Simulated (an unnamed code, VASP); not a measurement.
La: VASP beside the unnamed code

```
La
1.0
     0.00000    2.64105    2.64105
     2.64105    0.00000    2.64105
     2.64105    2.64105    0.00000
La
1
Direct
  0.00000 0.00000 0.00000
```

Alike in both runs: functional PBE; k mesh 13 × 13 × 13; occupations fermi-dirac, width 0.08 eV; no spin polarisation.

The unnamed code relaxed the structure, and its values are those at the end. VASP's run is a single point on that final structure, the one shown.

```csv
,VASP,unnamed code
version,VASP 6.6.1,unnamed code
potentials or method,"VASP PAW PBE potentials, release 64 (La)","PAW with the unnamed code's default frozen-core files, scalar-relativistic"
plane-wave cutoff (eV),520,420
valence electrons in the cell,11,11
```

The unnamed code gave:

| Property | Result |
| --- | --- |
| pressure (GPa) | 0.0 |

Q: What did VASP give for the same quantities?

A: Pressure (GPa): 0.1.

With one functional, cell and mesh, what is left measures potentials, basis and numerics.

Neither program's run includes spin-orbit coupling.

Run times:

- unnamed code: 17 s of wall time on 1 thread (processor not recorded), started by `dft run input.yaml --threads 1 --pin off --max-ram 2048MiB --backend cpu --events-out ev --progress --plain --runs-dir out`.

Each run was timed once on a shared host, so it is rough. The unnamed code's time covers its whole relaxation, of 8 steps. The unnamed code was a development build. These times show the scale of the cost.
